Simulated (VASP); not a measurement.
# LiH3O2: single point with PBE

Crystal: LiH3O2.

```
Li O H
1.0
     3.59289    4.17662    0.07840
     3.59341   -4.17709   -0.04853
     1.05236   -0.04592   -2.95282
Li O H
2 4 6
Cartesian
  4.3617 -1.4834 -1.6890
  4.1299 1.5463 -1.4397
  2.6758 0.2327 -1.6959
  5.4046 -0.3451 -1.0034
  4.7789 -2.6101 -2.9656
  4.6169 2.4694 -2.9403
  2.5177 0.1553 -0.8806
  6.0401 -0.0395 -1.6965
  5.4621 -3.3698 -2.1721
  3.0560 -3.1770 -0.2645
  2.7418 3.2174 -0.4020
  5.2860 3.0086 -2.5633
```

```json
{"Program": "VASP 6.6.1", "Task": "single point", "Functional": "PBE", "Potentials or basis": "VASP PAW PBE potentials, release 64 (Li_sv, O, H)", "Cutoff": "520 eV", "k mesh": "3 × 3 × 5", "Occupations": "methfessel-paxton, width 0.15 eV", "Spin": "no spin polarisation"}
```

| Quantity | Value |
| --- | --- |
| Largest force | 11.788 eV/Å |
| Band gap on the k mesh | 4.70 eV (least direct gap 4.72 eV) |

Forces on the atoms (eV/Å):
```
Li   -1.432  -0.591   0.477
Li   -0.042  -0.835   0.075
O     3.005   0.097 -10.443
O     1.734   1.961  -0.058
O     0.498   1.178  -0.555
O    -0.933  -1.202  -0.584
H    -2.243  -1.328  11.496
H    -0.651   0.034  -0.144
H     0.155   0.592  -0.829
H    -1.427  -0.936  -0.636
H    -0.331  -0.495   0.283
H     1.666   1.526   0.917
```

Levels at points of the mesh, in eV from the valence-band top:
```
           k point  band 15  band 16  band 17  band 18  band 19  band 20  band 21  band 22
(0.00, 0.00, 0.00)    -0.91    -0.71    -0.13    -0.02     4.70     7.92     9.06     9.59
```

Wall time 77 s on 1 thread of Intel(R) Xeon(R) Platinum 8259CL CPU @ 2.50GHz (Skylake/Cascade Lake) (shared host), peak memory 0.21 GiB.

Caveat: the k points lie up to 0.43 Å⁻¹ apart; forces of over 1 eV/Å act on the atoms, so gaps and moduli don't describe the material at rest. A k mesh can miss the band edges.
